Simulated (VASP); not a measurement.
Input of a VASP 6.6.1 run:

INCAR

```
ALGO = Normal
EDIFF = 1E-6
ENCUT = 500
GGA = PS
GGA_COMPAT = False
ISIF = 2
ISMEAR = 0
LASPH = True
LCHARG = False
LREAL = False
LWAVE = False
NBANDS = 26
NELM = 120
PREC = Accurate
SIGMA = 0.1
```

The input KPOINTS:

```
k-points
0
Gamma
  8 8 14
```

Contents of POSCAR:

```
InSb
1.0
    6.1037162032      0.0000000000      0.0000000000
    0.0000000000      6.0473226536      0.0000000000
    0.0000000000      0.0000000000      3.3380255892
In Sb
2 2
Direct
    0.0000000000      0.0000000000      0.0218551049
    0.5000000000      0.5000000000      0.9781448951
    0.0000000000      0.5000000000      0.2752563035
    0.5000000000      0.0000000000      0.7247436965
```

Potentials or basis: VASP PAW PBE potentials, release 64 (In_d, Sb).

Command:

```console
$ cat potpaw_PBE.64/In_d/POTCAR potpaw_PBE.64/Sb/POTCAR > POTCAR
$ mpirun -np 1 vasp_std > vasp.out
```

(1) What does it give for the band gap on the k mesh?

(2) Estimate the largest force.

(3) Estimate the pressure.

Answers

(1) zero (bands 18 and 19 overlap by 2.59 eV).

(2) 0.144 eV/Å.

(3) -5.5 GPa.

Caveat: the cell differs from its parent crystal (strained); the cell stands under tension; the PAW data sets were made with another functional, which shifts forces and pressure a little; spin-orbit coupling is left out, which moves the levels of the heavy elements.

The PBEsol single point behind this (4 atoms in its input) needed 10 min of wall time on one MPI rank of virtual AMD Turin. The host was shared with other jobs, which can slow a run.
